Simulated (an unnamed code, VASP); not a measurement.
# Ta2N: VASP beside the unnamed code

```
CELL_PARAMETERS angstrom
3.06043 0.00000 0.00000
-1.53021 2.65041 0.00000
0.00000 0.00000 4.53586
ATOMIC_POSITIONS crystal
Ta 0.66667 0.33333 0.74669
Ta 0.33333 0.66667 0.25331
N 0.00000 0.00000 0.00000
```

Alike in both runs: task single point; functional LDA; k mesh 18 × 18 × 10; occupations gaussian, width 0.15 eV; no spin polarisation.

|  | VASP | unnamed code |
| --- | --- | --- |
| version | VASP 6.6.1 | unnamed code |
| potentials or method | VASP PAW LDA potentials, release 64 (Ta_pv, N), cutoff 520 eV | scalar-relativistic, plane waves, PAW |
| valence electrons in the cell | 27 | 31 |

The unnamed code gave:

| Item | Value |
| --- | --- |
| gap on the k mesh at the Fermi level (eV) | none |
| pressure (GPa) | 19.9 |
| traceless stress, the component that is largest in VASP (GPa) | 10.00 |
| rms of the force components (eV/Å) | 0.012 |

Which values does VASP return?

gap on the k mesh at the Fermi level (eV): none; pressure (GPa): 21.9; traceless stress, the component that is largest in VASP (GPa): 9.93; rms of the force components (eV/Å): 0.018.

LDA's correlation is that of Perdew and Zunger in VASP and of Perdew and Wang (1992) in the unnamed code. Atom by atom the forces differ by 0.030 eV/Å (rms over components). A gap of «none» marks a metal or a gap that the smearing closes. VASP's potentials hold 27 valence electrons a cell and the unnamed code's 31, so a difference there can come from the potentials and not from the codes.

Spin-orbit coupling is off throughout.

Time and hardware:

|  | VASP | unnamed code |
| --- | --- | --- |
| wall time | not given | 13 s |
| run on | 1 core | 2 threads |
| processor | Intel Xeon 6975P-C | Arm Neoverse N1 |
| launch command | `mpirun -np 1 vasp_std > vasp.out` | `dft run input.yaml --threads 2 --pin off --max-ram 4096MiB --backend cpu --events-out ev --progress --plain --runs-dir out` |

Each run was timed once on a shared host, so it is rough. A time includes anything else that the run computed. The unnamed code was a development build.
